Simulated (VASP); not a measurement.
# HgTe: single point with PBE

HgTe, a slab with vacuum:

```xyz
4
Lattice="4.5460 0.0000 0.0000 2.2730 3.9369 0.0000 0.0000 0.0000 12.4956" Properties=species:S:1:pos:R:3 pbc="T T T"
Hg    0.0000    0.0000    3.0000
Hg    4.5460    2.6246    6.7118
Te    0.0000    0.0000    5.7838
Te    4.5460    2.6246    9.4956
```

* Program: VASP 6.6.1
* Task: single point
* Functional: PBE
* Potentials or basis: VASP PAW PBE potentials, release 64 (Hg, Te)
* Cutoff: 400 eV
* k mesh: 4 × 4 × 1
* Occupations: fermi-dirac, width 0.1 eV
* Spin: no spin polarisation

- Largest force: 1.053 eV/Å
- Band gap on the k mesh: zero (bands 18 and 19 overlap by 0.43 eV)

Forces on the atoms (eV/Å):
```
Hg   0.000  0.000 -1.053
Hg   0.000  0.000  0.877
Te   0.000  0.000  0.321
Te   0.000  0.000 -0.145
```

Levels at points of the mesh, in eV from the Fermi level:
| k point | band 16 | band 17 | band 18 | band 19 | band 20 | band 21 |
| --- | --- | --- | --- | --- | --- | --- |
| (0.00, 0.00, 0.00) | -0.48 | -0.17 | 0.44 | 0.44 | 0.85 | 4.19 |
| (0.50, 0.00, 0.00) | -1.52 | -1.27 | -0.05 | 0.06 | 1.64 | 2.42 |

Run time: 38 s on 1 thread of Intel(R) Xeon(R) Processor (Emerald Rapids), with other jobs on the host, peak memory 0.25 GiB.

Caveat: the k points lie up to 0.40 Å⁻¹ apart; spin-orbit coupling is left out, which moves the levels of the heavy elements.
